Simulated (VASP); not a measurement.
Crystal: Te.

```
Te
1.0
     3.14622    0.00000    0.00000
     0.00000    3.14622    0.00000
     0.00000    0.00000    3.14622
Te
1
Cartesian
  0.0000 0.0000 0.0000
```

This isn't the form of Te at room conditions, which is trigonal, of chains.

```yaml
Program: VASP 6.6.1
Task: relaxation of cell and atoms
Functional: r2SCAN
Potentials_or_basis: VASP PAW PBE potentials, release 64 (Te)
Cutoff: 600 eV
k_mesh: 10 × 10 × 10
Occupations: fermi-dirac, width 0.1 eV
Spin: no spin polarisation
```

At the start: pressure 2.3 GPa; volume 31.14 Å³/atom.

Task: Where does the relaxation end?

Result: Over 3 steps the energy falls by 8.9 meV/atom and the volume is 32.41 Å³/atom (+4.1 %); space group Pm-3m (No. 221, to 0.1 Å) before and after.

The path:
```csv
step,energy change (eV),largest force (eV/Å),pressure (GPa),volume (Å³)
1,0.0000,0.0000,2.35,31.14
2,-0.0055,0.0000,-1.27,33.24
3,-0.0089,0.0000,0.00,32.41
```

Final structure:
```xyz
1
Lattice="3.1883 0.0000 0.0000 0.0000 3.1883 0.0000 0.0000 0.0000 3.1883" Properties=species:S:1:pos:R:3 pbc="T T T"
Te    0.0000    0.0000    0.0000
```

Caveat: the PAW data sets were made with another functional, which shifts forces and pressure a little.

Cost: the r2SCAN cell relaxation behind this took 2 min (wall time) on one MPI rank of AMD EPYC 7R13 (Zen 3). The command was `mpirun -np 1 vasp_std > vasp.out`. The host was shared, so the time is rough.
